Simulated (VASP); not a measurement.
Write the native input for VASP 6.6.1 that does the following.

* Task: single point
* Functional: PBE
* Potentials or basis: VASP PAW PBE potentials, release 64 (Zr_sv, Zn, N)
* Cutoff: 600 eV
* k mesh: 4 × 4 × 3
* Occupations: gaussian, width 0.2 eV
* Spin: no spin polarisation
* Dipole correction: no
* Further INCAR settings: ALGO = Normal; EDIFF = 1e-06; NBANDS = 40

The structure of Zr3ZnN3 lies in POSCAR:

```
Zr3ZnN3
1.0
    6.3267868987      0.0000000000      0.0000000000
   -3.1633934493      5.4791581786      0.0000000000
    0.0000000000      0.0000000000      4.0481671136
Zr Zn N
3 1 3
Direct
    0.5000000000      0.0000000000      0.0000000000
    0.0000000000      0.5000000000      0.0000000000
    0.5000000000      0.5000000000      0.0000000000
    0.0000000000      0.0000000000      0.5000000000
    0.5000000000      0.0000000000      0.5000000000
    0.0000000000      0.5000000000      0.5000000000
    0.5000000000      0.5000000000      0.5000000000
```

The cell was generated, and may not be a known phase.

These files were run (other wordings do the same):

INCAR

```
PREC     = Accurate       # precision mode
ENCUT    = 600            # plane-wave cutoff, eV
EDIFF    = 1E-6           # SCF threshold, eV
ISMEAR   = 0              # smearing method
SIGMA    = 0.2            # smearing width, eV
LREAL    = False          # projectors in reciprocal space
LASPH    = True           # aspherical terms in the spheres
NELM     = 120            # most SCF steps
ALGO     = Normal         # electronic algorithm
ISIF     = 2              # what is computed and relaxed
LWAVE    = False          # write WAVECAR
LCHARG   = True           # write CHGCAR
GGA      = PE             # functional
LELF     = True           # ELF
LVHAR    = True         
NBANDS   = 40             # bands
GGA_COMPAT= False
```

KPOINTS

```
regular mesh
0
Gamma
  4 4 3
```

Potentials or basis: VASP PAW PBE potentials, release 64 (Zr_sv, Zn, N).

Command:

```sh
$ cat potpaw_PBE.64/Zr_sv/POTCAR potpaw_PBE.64/Zn/POTCAR potpaw_PBE.64/N/POTCAR > POTCAR
$ mpirun -np 1 vasp_std > vasp.out
```

Results of the run:

| Item | Value |
| --- | --- |
| Pressure | 0.1 GPa |
| Band gap on the k mesh | zero (an odd number of electrons rules out a gap without spin polarisation) |

Caveat: the k points lie up to 0.52 Å⁻¹ apart, too coarse for converged energies and pressures of a metal; an odd number of electrons without spin polarisation forces a metal; a magnetic or distorted state may lie lower.

It took 120 s on 1 thread of Intel Xeon 8481C (shared host), peak memory 0.31 GiB.
